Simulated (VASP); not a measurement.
Crystal: V.

```
V
1.0
    -1.49887    1.49887    1.49887
     1.49887   -1.49887    1.49887
     1.49887    1.49887   -1.49887
V
1
Direct
  0.00000 0.00000 0.00000
```

Base run:

| Property | Result |
| --- | --- |
| Program | VASP 6.6.1 |
| Functional | PBE |
| Potentials or basis | VASP PAW PBE potentials, release 64 (V_sv) |
| Cutoff | 520 eV |
| k mesh | 16 × 16 × 16 |
| Occupations | fermi-dirac, width 0.28 eV |
| Spin | collinear spin, ferromagnetic start |
| Starting moments | [1.5] μB |

Its results: pressure 2.5 GPa; net moment 0.00 μB per cell.

The run is repeated on the same cell with these changes: occupations from fermi-dirac, width 0.28 eV to fermi-dirac, width 0.15 eV. What comes out?

Pressure 0.9 GPa; net moment 0.00 μB per cell.

Time and hardware: of two timed runs behind this (PBE single point), the shorter took 31 s of wall time and the longer 32 s, on one MPI rank of AMD EPYC 9R45 (Zen 5). The hosts were shared, so the times are rough.
